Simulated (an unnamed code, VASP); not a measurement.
**Two plane-wave programs on Ga2O3**

```xyz
10
Lattice="6.2274 -1.5418 0.0109 6.2274 1.5418 0.0109 -1.4027 0.0000 5.4223" Properties=species:S:1:pos:R:3 pbc="T T T"
Ga    0.0051    0.0000    4.3112
Ga   11.0471    0.0000    1.1329
Ga    7.7608    0.0000    1.7181
Ga    3.2913    0.0000    3.7261
O     1.8830    0.0000    0.5957
O     9.1691    0.0000    4.8484
O     1.3718    0.0000    3.0639
O     9.6804    0.0000    2.3802
O     5.8178    0.0000    1.4026
O     5.2343    0.0000    4.0415
```

Change from the starting cell: strain +0.000 along x and y, -0.050 along z, atoms carried along.

Alike in both runs: task single point; functional PBE; k mesh 10 × 10 × 6; occupations gaussian, width 0.05 eV; no spin polarisation.

|  | VASP | unnamed code |
| --- | --- | --- |
| version | VASP 6.6.1 | unnamed code |
| potentials or method | VASP PAW PBE potentials, release 64 (Ga_d, O) | scalar-relativistic, plane waves, PAW |
| plane-wave cutoff (eV) | 600 | 420 |
| valence electrons in the cell | 88 | 88 |

```tsv
	VASP	unnamed code	unnamed code less VASP
gap on the k mesh at the Fermi level (eV)	2.12	2.14	+0.011
least direct gap on the mesh (eV)	2.13	2.14	+0.011
pressure (GPa)	11.1	10.8	-0.31
traceless stress, the component that is largest in VASP (GPa)	11.85	11.99	+0.138
rms of the force components (eV/Å)	0.414	0.424	+0.0102
```

Atom by atom the forces differ by 0.015 eV/Å (rms over components).

Run times:

|  | VASP | unnamed code |
| --- | --- | --- |
| wall time | not given | 16 s |
| run on | 4 cores (one MPI rank each) | 2 threads |
| processor | Intel Xeon Platinum 8488C (Sapphire Rapids) | Intel Xeon Platinum 8488C (Sapphire Rapids) |
| launch command | `mpirun -np 4 vasp_std > vasp.out` | `dft run input.yaml --threads 2 --pin off --max-ram 5120MiB --backend cpu --events-out ev --progress --plain --runs-dir out` |

Each run was timed once on a host shared with other jobs, which can slow it. A time includes anything else that the run computed. The unnamed code was a development build.
